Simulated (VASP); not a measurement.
A run of VASP 6.6.1 is set up as follows.

File INCAR:

```
SYSTEM = TaB3Mo2
ALGO = Normal
EDIFF = 1E-6
ENCUT = 500
GGA = PE
GGA_COMPAT = .FALSE.
ISIF = 2
ISMEAR = 0
ISPIN = 2
LASPH = .TRUE.
LCHARG = .FALSE.
LMAXMIX = 4
LORBIT = 11
LREAL = .FALSE.
LWAVE = .FALSE.
MAGMOM = 0 0 0 0 1 1
NBANDS = 37
NELM = 200
PREC = Accurate
SIGMA = 0.1
```

Contents of KPOINTS:

```
k-points
0
G
  6 6 2
  0 0 0
```

Contents of POSCAR:

```
TaB3Mo2
1.0
    3.1827834995      0.0000000000      0.0000000000
   -1.5913917498      2.7563713653      0.0000000000
    0.0000000000      0.0000000000      7.8095085077
Ta B Mo
1 3 2
Direct
    0.0000000000      0.0000000000      0.0000000000
    0.6666666667      0.3333333333      0.1725694063
    0.3333333333      0.6666666667      0.8274305937
    0.0000000000      0.0000000000      0.5000000000
    0.6666666667      0.3333333333      0.6643814481
    0.3333333333      0.6666666667      0.3356185519
```

Potentials or basis: VASP PAW PBE potentials, release 64 (Ta_pv, B, Mo_sv).

Run with:

```bash
$ cat potpaw_PBE.64/Ta_pv/POTCAR potpaw_PBE.64/B/POTCAR potpaw_PBE.64/Mo_sv/POTCAR > POTCAR
$ mpirun -np 1 vasp_std > vasp.out
```

(1) Estimate the largest force.

(2) What does it give for the pressure?

(3) Predict the net moment.

(4) What does it give for the band gap on the k mesh?

Results:

(1) 0.060 eV/Å.

(2) 0.5 GPa.

(3) 0.00 μB per cell.

(4) zero (filled and empty bands overlap).

Caveat: the k points lie up to 0.40 Å⁻¹ apart, too coarse for converged energies and pressures of a metal; spin-orbit coupling is left out, which moves the levels of the heavy elements.

Cost: the PBE single point behind this (6 atoms in its input) took 50 s (wall time) on one MPI rank of Intel Xeon (Emerald Rapids). The host was shared, so the time is rough.
